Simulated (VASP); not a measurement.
A run of VASP 6.6.1 is set up as follows.

File INCAR:

```
PREC = Accurate ; ENCUT = 520
EDIFF = 1E-7 ; ISMEAR = 0
SIGMA = 0.05 ; LREAL = F
LASPH = T ; NELM = 150
ALGO = Normal ; ISIF = 2
LWAVE = F ; LCHARG = F
MAGMOM = 0 0 0 ; LORBIT = 11
LSORBIT = T ; GGA_COMPAT = F
LORBMOM = T ; LMAXMIX = 4
GGA = PE ; NBANDS = 25
```

KPOINTS

```
regular mesh
0
Gamma
  18 18 18
```

The input POSCAR:

```
Mo
1.0
   -1.5802859155      1.5802859155      1.5802859155
    1.5802859155     -1.5802859155      1.5802859155
    1.5802859155      1.5802859155     -1.5802859155
Mo
1
Direct
    0.0000000000      0.0000000000      0.0000000000
```

Potentials or basis: VASP PAW PBE potentials, release 64 (Mo_sv).

The run is started by

```sh
$ cat potpaw_PBE.64/Mo_sv/POTCAR > POTCAR
$ mpirun -np 1 vasp_ncl > vasp.out
```

Task: Estimate the pressure.

Result: 0.5 GPa.

Task: What does it give for the net moment?

Result: 0.00 μB per cell.

Moments on the atoms (μB; x, y, z):
```
Mo  0.00 0.00 0.00
```

The PBE single point with spin-orbit coupling behind this needed 51 s on one MPI rank of Intel Xeon 6975P-C (Granite Rapids). The host was shared, so the time is rough.
